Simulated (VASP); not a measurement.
Input of a VASP 6.6.1 run:

File INCAR:

```
SYSTEM = H
PREC = Accurate
ENCUT = 520
EDIFF = 1E-7
ISMEAR = 0
SIGMA = 0.05
LREAL = .False.
LASPH = .True.
NELM = 150
ALGO = Normal
ISIF = 2
LWAVE = .False.
LCHARG = .False.
ISPIN = 2
MAGMOM = 1.05 1.05
LORBIT = 11
GGA = PE
NBANDS = 12
```

KPOINTS

```
Automatic mesh
0
Gamma
  6 6 6
  0 0 0
```

File POSCAR:

```
H
1.0
    6.2344892059      0.0000000000      0.0000000000
   -3.1172446029      5.3992260319      0.0000000000
    0.0000000000      0.0000000000      4.1484291176
H
2
Direct
    0.3333333333      0.6666666667      0.2500000000
    0.6666666667      0.3333333333      0.7500000000
```

Potentials or basis: VASP PAW PBE potentials, release 64 (H).

Run with:

```bash
$ cat potpaw_PBE.64/H/POTCAR > POTCAR
$ mpirun -np 1 vasp_std > vasp.out
```

Problem. What does it give for the pressure?

Solution. 0.0 GPa.

Problem. Predict the band gap on the k mesh.

Solution. 6.81 eV (least direct gap 7.12 eV).

Problem. Estimate the net moment.

Solution. 2.00 μB per cell.

Caveat: the nearest neighbours stand farther apart than a usual bond. A k mesh can miss the band edges.

Run time: the PBE single point behind this (2 atoms in its input) took 1.9 min of wall time on one MPI rank of Intel Xeon Platinum 8259CL (Skylake/Cascade Lake). The host was shared, so the time is rough.
